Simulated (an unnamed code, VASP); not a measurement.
## One calculation of CaSe, two programs

File INCAR:

```
PREC     = Accurate       # precision mode
ENCUT    = 520            # plane-wave cutoff, eV
EDIFF    = 1E-7           # SCF threshold, eV
ISMEAR   = 0              # smearing method
SIGMA    = 0.01           # smearing width, eV
LREAL    = False          # projectors in reciprocal space
LASPH    = True           # aspherical terms in the spheres
NELM     = 150            # most SCF steps
ALGO     = Normal         # electronic algorithm
ISIF     = 2              # what is computed and relaxed
LWAVE    = False          # write WAVECAR
LCHARG   = False          # write CHGCAR
MAGMOM   = 0 0 0 0 0 0    # initial moments
LORBIT   = 11             # projections on sites
LSORBIT  = True           # spin-orbit coupling
GGA_COMPAT= False        
LORBMOM  = True         
GGA      = PS             # functional
NBANDS   = 28             # bands
```

The input KPOINTS:

```
Automatic mesh
0
Gamma
  8 8 8
```

Contents of POSCAR:

```
CaSe
1.0
    2.9931395951      2.9931395951      0.0000000000
   -2.9931395951      2.9931395951      0.0000000000
    0.0000000000      2.9931395951      2.9165001427
Ca Se
1 1
Direct
    0.0000000000      0.0000000000      0.0000000000
    0.5000000000      0.5000000000      0.0000000000
```

Input for the unnamed code:

```yaml
crystal:
  lattice:
    - [2.99313959507, 2.99313959507, 0.0]
    - [-2.99313959507, 2.99313959507, 0.0]
    - [0.0, 2.99313959507, 2.91650014266]
  atoms:
    - { symbol: Ca, position: [0.0, 0.0, 0.0] }
    - { symbol: Se, position: [0.5, 0.5, 0.0] }
kpoints:
  mp_grid: { grid: [8, 8, 8] }
scf:
  occupations: { method: fixed }
  convergence: { dr2_threshold: 1.0e-10 }
hamiltonian:
  xc: pbesol
  pseudopotentials: { kind: all_electron, lapw: { basis_error: 0.0005 } }
magnetization:
  noncollinear: true
  spin_orbit: true
output:
  forces: true
  stress: true
  eigenstates:
    kpoints:
      - [0.0, 0.0, 0.0]
      - [-0.5, 0.5, 0.0]
      - [-0.5, -0.5, -0.5]
      - [0.0, 0.0, -0.5]
      - [0.0, -0.5, -0.5]
      - [0.0, 0.5, 0.0]
      - [-0.5, 0.0, 0.0]
      - [-0.5, 0.0, -0.5]
  eigenvalues: true
```

Change from the starting cell: film at in-plane strain +0.02.

Alike in both runs: task single point; functional PBEsol; k mesh 8 × 8 × 8; non-collinear spin, spin-orbit coupling.

|  | VASP | unnamed code |
| --- | --- | --- |
| version | VASP 6.6.1 | unnamed code |
| potentials or method | VASP PAW PBE potentials, release 64 (Ca_sv, Se), cutoff 520 eV | all-electron LAPW |
| occupations | gaussian, width 0.01 eV | fixed |

The unnamed code gave:

```
pressure (GPa)                                                : -1.6
traceless stress, the component that is largest in VASP (GPa) : 1.52
```

Question: Estimate VASP's values.

Answer: Pressure (GPa): -1.4; traceless stress, the component that is largest in VASP (GPa): 1.55.

VASP's potentials were made for PBE, not for PBEsol. The unnamed code ran all-electron here, and VASP with PAW potentials.

How long it took:

|  | unnamed code | VASP |
| --- | --- | --- |
| wall time | 66 s | not given |
| run on | 1 thread | 1 core |
| processor | Intel Xeon Platinum 8488C (Sapphire Rapids) | virtual AMD Turin |
| launch command | `dft run input.yaml --threads 1 --pin off --max-ram 3072MiB --backend cpu --events-out ev --progress --plain --runs-dir out` | `mpirun -np 1 vasp_ncl > vasp.out` |

Each time is that of a single run on a shared host, so it is rough. A run may also have computed things that aren't shown. The unnamed code was a development build. These times show the scale of the cost.
